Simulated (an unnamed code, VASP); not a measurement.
## One calculation of SiC30, two programs

```xyz
31
Lattice="0.0000 0.0000 7.1349 -4.9295 4.2691 3.5674 -4.9295 -4.2691 3.5674" Properties=species:S:1:pos:R:3 pbc="T T T"
Si   -6.1618   -0.0230    7.1349
C    -6.1618   -0.7280   10.7023
C    -7.4696    1.3446    7.1349
C    -7.3921    1.3884   10.7023
C    -3.6922   -0.7409    3.5674
C    -3.6241   -0.7489    7.1349
C    -4.9316    1.3884    3.5674
C    -4.8541    1.3446    7.1349
C    -1.2324   -0.7424    3.5674
C    -1.2324   -0.7342    7.1349
C    -2.4715    1.4488    3.5674
C    -2.4340    1.4150    7.1349
C    -8.6996   -0.7489    7.1349
C    -8.6315   -0.7409   10.7023
C    -4.9602   -2.8540   10.7023
C    -4.9227   -2.8202    7.1349
C    -4.8541   -1.3905    7.1349
C    -4.9316   -1.4344    3.5674
C    -6.1618    0.6820   10.7023
C    -2.4715   -1.4947    3.5674
C    -2.4340   -1.4609    7.1349
C    -3.6922    0.6949    3.5674
C    -3.6241    0.7030    7.1349
C    -4.9227    2.7743    7.1349
C    -4.9602    2.8082    3.5674
C    -1.2324    0.6967    3.5674
C    -1.2324    0.6884    7.1349
C    -7.4696   -1.3905    7.1349
C    -7.3921   -1.4344   10.7023
C    -8.6996    0.7030    7.1349
C    -8.6315    0.6949   10.7023
```

Change from the starting cell: Si on a C site beside a C vacancy, charge +0, atoms relaxed.

Alike in both runs: functional PBE; dispersion D3(BJ); k mesh 4 × 4 × 4; occupations gaussian, width 0.1 eV; no spin polarisation.

The unnamed code relaxed the structure, and its values are those at the end. VASP's run is a single point on that final structure, the one shown.

|  | VASP | unnamed code |
| --- | --- | --- |
| version | VASP 6.6.1 | unnamed code |
| potentials or method | VASP PAW PBE potentials, release 64 (Si, C) | scalar-relativistic, plane waves, PAW |
| plane-wave cutoff (eV) | 520 | 420 |
| valence electrons in the cell | 124 | 124 |

The unnamed code gave:

- gap on the k mesh at the Fermi level (eV): none
- rms of the force components (eV/Å): 0.003

Estimate VASP's values.

gap on the k mesh at the Fermi level (eV): none; rms of the force components (eV/Å): 0.011.

A gap of «none» marks a metal or a gap that the smearing closes.

Cost of the runs:

- unnamed code: 155 s of wall time on 4 threads of an Arm Neoverse V1, started by `dft run input.yaml --threads 4 --pin off --max-ram 10240MiB --backend cpu --events-out ev --progress --plain --runs-dir out`.

Each time is that of a single run on a host shared with other jobs, which can slow it. The unnamed code's time covers its whole relaxation, of 7 steps. The unnamed code was a development build.
